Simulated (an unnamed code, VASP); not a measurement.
**B26P27Au in VASP and in the unnamed code**

```
CELL_PARAMETERS angstrom
0.00000 6.79822 6.79822
6.79822 0.00000 6.79822
6.79822 6.79822 0.00000
ATOMIC_POSITIONS crystal
Au 0.00000 0.00000 0.00000
B 0.00000 0.00000 0.33333
B 0.00000 0.00000 0.66667
B 0.00000 0.33333 0.00000
B 0.00000 0.33333 0.33333
B 0.00000 0.33333 0.66667
B 0.00000 0.66667 0.00000
B 0.00000 0.66667 0.33333
B 0.00000 0.66667 0.66667
B 0.33333 0.00000 0.00000
B 0.33333 0.00000 0.33333
B 0.33333 0.00000 0.66667
B 0.33333 0.33333 0.00000
B 0.33333 0.33333 0.33333
B 0.33333 0.33333 0.66667
B 0.33333 0.66667 0.00000
B 0.33333 0.66667 0.33333
B 0.33333 0.66667 0.66667
B 0.66667 0.00000 0.00000
B 0.66667 0.00000 0.33333
B 0.66667 0.00000 0.66667
B 0.66667 0.33333 0.00000
B 0.66667 0.33333 0.33333
B 0.66667 0.33333 0.66667
B 0.66667 0.66667 0.00000
B 0.66667 0.66667 0.33333
B 0.66667 0.66667 0.66667
P 0.25000 0.25000 0.25000
P 0.25000 0.25000 0.58333
P 0.25000 0.25000 0.91667
P 0.25000 0.58333 0.25000
P 0.25000 0.58333 0.58333
P 0.25000 0.58333 0.91667
P 0.25000 0.91667 0.25000
P 0.25000 0.91667 0.58333
P 0.25000 0.91667 0.91667
P 0.58333 0.25000 0.25000
P 0.58333 0.25000 0.58333
P 0.58333 0.25000 0.91667
P 0.58333 0.58333 0.25000
P 0.58333 0.58333 0.58333
P 0.58333 0.58333 0.91667
P 0.58333 0.91667 0.25000
P 0.58333 0.91667 0.58333
P 0.58333 0.91667 0.91667
P 0.91667 0.25000 0.25000
P 0.91667 0.25000 0.58333
P 0.91667 0.25000 0.91667
P 0.91667 0.58333 0.25000
P 0.91667 0.58333 0.58333
P 0.91667 0.58333 0.91667
P 0.91667 0.91667 0.25000
P 0.91667 0.91667 0.58333
P 0.91667 0.91667 0.91667
```

Alike in both runs: task electric field gradients; functional PBE; k mesh 3 × 3 × 3; occupations fermi-dirac, width 0.01 eV; no spin polarisation.

```csv
,VASP,unnamed code
version,VASP 6.6.1,unnamed code
potentials or method,"VASP PAW PBE potentials, release 64 (Au, B, P)","plane-wave PAW, scalar-relativistic"
plane-wave cutoff (eV),420,420
valence electrons in the cell,224,232
```

```tsv
	VASP	unnamed code	unnamed code less VASP
rms of the force components (eV/Å)	1.841	1.851	+0.0101
size of Vzz on the site where it differs most (V/Å²)	39.4	33.1	-6.32
```

Atom by atom the forces differ by 0.010 eV/Å (rms over components). VASP's potentials hold 224 valence electrons a cell and the unnamed code's 232, so a difference there can come from the potentials and not from the codes.

Neither program's run includes spin-orbit coupling.

Time and hardware:

- unnamed code: 114 s of wall time on 1 thread of an Arm Neoverse V1, started by `dft run input.yaml --threads 1 --pin off --max-ram 3072MiB --backend cpu --events-out ev --progress --plain --runs-dir out`.

Each run was timed once on a shared host, so it is rough. A run may also have computed things that aren't shown. The unnamed code was a development build. These times show the scale of the cost.
